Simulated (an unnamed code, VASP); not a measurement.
One calculation of NiSb, two programs

The input POSCAR:

```
NiSb
1.0
    3.9280000000      0.0000000000      0.0000000000
   -1.9640000000      3.4017477861      0.0000000000
    0.0000000000      0.0000000000      5.1200000000
Sb Ni
2 2
Direct
    0.6666666667      0.3333333333      0.7500000000
    0.3333333333      0.6666666667      0.2500000000
    0.0000000000      0.0000000000      0.5000000000
    0.0000000000      0.0000000000      0.0000000000
```

Contents of INCAR.step1:

```
  ALGO = Normal
  EDIFF = 1E-4
  ENCUT = 520
  GGA = PE
  ISMEAR = -1
  ISPIN = 2
  LASPH = T
  LCHARG = F
  LDAU = T
  LDAUJ = 0 0
  LDAUL = -1 2
  LDAUTYPE = 2
  LDAUU = 0 4
  LMAXMIX = 4
  LREAL = F
  LWAVE = T
  MAGMOM = 0 0 1 1
  NBANDS = 27
  NELM = 150
  PREC = Accurate
  SIGMA = 0.05
```

INCAR.step2

```
  ALGO = Normal
  EDIFF = 1E-6
  ENCUT = 520
  ISIF = 2
  ISMEAR = -1
  ISPIN = 2
  ISTART = 1
  LASPH = T
  LCHARG = F
  LDAU = T
  LDAUJ = 0 0
  LDAUL = -1 2
  LDAUPRINT = 1
  LDAUTYPE = 2
  LDAUU = 0 4
  LMAXMIX = 4
  LMIXTAU = T
  LORBIT = 11
  LREAL = F
  LWAVE = F
  MAGMOM = 0 0 1 1
  METAGGA = R2SCAN
  NBANDS = 27
  NELM = 150
  PREC = Accurate
  SIGMA = 0.05
```

KPOINTS

```
k-points
0
Gamma
  8 8 5
```

Contents of input.yaml:

```yaml
crystal:
  lattice:
    - [3.928, 0.0, 0.0]
    - [-1.964, 3.4017477861, 0.0]
    - [0.0, 0.0, 5.12]
  atoms:
    - { symbol: Sb, position: [0.6666666667, 0.3333333333, 0.75] }
    - { symbol: Sb, position: [0.3333333333, 0.6666666667, 0.25] }
    - { symbol: Ni, position: [0.0, 0.0, 0.5], spin: 1.0 }
    - { symbol: Ni, position: [0.0, 0.0, 0.0], spin: 1.0 }
hamiltonian:
  xc: r2scan
  pseudopotentials: { kind: paw }
  hubbard: { sites: [{ species: Ni, l: d, u_eff: 4.0 }] }
magnetization:
  spin_polarized: true
kpoints:
  mp_grid: { grid: [8, 8, 5] }
  band_path:
    path:
      - [[0.0, 0.0, 0.0], [0.5, 0.0, 0.0], [0.3333333333, 0.3333333333, 0.0], [0.0, 0.0, 0.0], [0.0, 0.0, 0.5], [0.5, 0.0, 0.5], [0.3333333333, 0.3333333333, 0.5], [0.0, 0.0, 0.5]]
      - [[0.5, 0.0, 0.5], [0.5, 0.0, 0.0]]
      - [[0.3333333333, 0.3333333333, 0.0], [0.3333333333, 0.3333333333, 0.5]]
    npoints: 14
scf:
  occupations: { method: fermi_dirac, width: 0.05 }
  n_extra_bands: 10
output:
  forces: true
  stress: true
  eigenvalues: true
  fatbands: true
```

Alike in both runs: functional r2SCAN; k mesh 8 × 8 × 5; occupations fermi-dirac, width 0.05 eV; collinear spin; Hubbard terms Ni d U = 4.0 eV.

|  | VASP | unnamed code |
| --- | --- | --- |
| version | VASP 6.6.1 | unnamed code |
| potentials or method | VASP PAW PBE potentials, release 64 (Sb, Ni) | unnamed-code PAW |
| plane-wave cutoff (eV) | 520 | 500 |
| valence electrons in the cell | 30 | 66 |
| task | single point | band structure |

The unnamed code gave:

```
gap on the k mesh at the Fermi level (eV)                     : none
pressure (GPa)                                                : -0.6
traceless stress, the component that is largest in VASP (GPa) : 0.57
net moment per atom (μB)                                      : 0.00
```

**Question.** Which values does VASP return?

**Answer.** gap on the k mesh at the Fermi level (eV): none; pressure (GPa): -3.2; traceless stress, the component that is largest in VASP (GPa): 0.82; net moment per atom (μB): 0.00.

VASP's potentials were made for PBE, not for r2SCAN. The programs project onto different local orbitals, so the same U acts differently, and such runs can settle in different states. A gap of «none» marks a metal or a gap that the smearing closes. VASP's potentials hold 30 valence electrons a cell and the unnamed code's 66, so a difference there can come from the potentials and not from the codes.

Neither program's run includes spin-orbit coupling. Noted on the unnamed code's run: the magnetic or orbital state may not be the lowest.

How long it took:

|  | VASP | unnamed code |
| --- | --- | --- |
| wall time | not given | 71 s |
| run on | 1 core | 2 threads |
| processor | Intel Xeon Platinum 8488C (Sapphire Rapids) | Arm Neoverse V1 |
| launch command | `mpirun -np 1 vasp_std > vasp.out` | `dft run input.yaml --threads 2 --pin off --max-ram 5632MiB --backend cpu --events-out ev --progress --plain --runs-dir out` |

Each time is that of a single run on a host shared with other jobs, which can slow it. A time includes anything else that the run computed. The unnamed code was a development build.
